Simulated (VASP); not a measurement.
A run of VASP 6.6.1:

Contents of INCAR:

```
SYSTEM = GeW7S16
PREC = Accurate ; ENCUT = 520
EDIFF = 1E-8 ; ISMEAR = -1
SIGMA = 0.01 ; LREAL = Auto
LASPH = .True. ; NELM = 100
ALGO = Normal ; ISIF = 2
LWAVE = .False. ; LCHARG = .False.
GGA = PE ; LEFG = .True.
NBANDS = 122
```

KPOINTS

```
Automatic mesh
0
Gamma
  4 4 2
  0 0 0
```

The input POSCAR:

```
GeW7S16
1.0
    6.3600000000      0.0000000000      0.0000000000
   -3.1800000000      5.5079215680      0.0000000000
    0.0000000000      0.0000000000     12.5000000000
Ge W S
1 7 16
Direct
    0.1666666666      0.3333333334      0.2500000000
    0.1666666666      0.8333333334      0.2500000000
    0.6666666666      0.3333333334      0.2500000000
    0.6666666666      0.8333333334      0.2500000000
    0.3333333334      0.1666666666      0.7500000000
    0.3333333334      0.6666666666      0.7500000000
    0.8333333334      0.1666666666      0.7500000000
    0.8333333334      0.6666666666      0.7500000000
    0.1666666666      0.3333333334      0.6250000000
    0.1666666666      0.8333333334      0.6250000000
    0.6666666666      0.3333333334      0.6250000000
    0.6666666666      0.8333333334      0.6250000000
    0.3333333334      0.1666666666      0.1250000000
    0.3333333334      0.6666666666      0.1250000000
    0.8333333334      0.1666666666      0.1250000000
    0.8333333334      0.6666666666      0.1250000000
    0.1666666666      0.3333333334      0.8750000000
    0.1666666666      0.8333333334      0.8750000000
    0.6666666666      0.3333333334      0.8750000000
    0.6666666666      0.8333333334      0.8750000000
    0.3333333334      0.1666666666      0.3750000000
    0.3333333334      0.6666666666      0.3750000000
    0.8333333334      0.1666666666      0.3750000000
    0.8333333334      0.6666666666      0.3750000000
```

Potentials or basis: VASP PAW PBE potentials, release 64 (Ge_d, W_sv, S).

Command:

```console
$ cat potpaw_PBE.64/Ge_d/POTCAR potpaw_PBE.64/W_sv/POTCAR potpaw_PBE.64/S/POTCAR > POTCAR
$ mpirun -np 1 vasp_std > vasp.out
```

Hardware: 1 thread of Intel Xeon 8481C, with other jobs on the host.

Task: Estimate the wall time of this run.

Result: Wall time 32 min on 1 thread of Intel Xeon 8481C, with other jobs on the host, peak memory 0.65 GiB. Counts: scf iterations 19, k points 8.
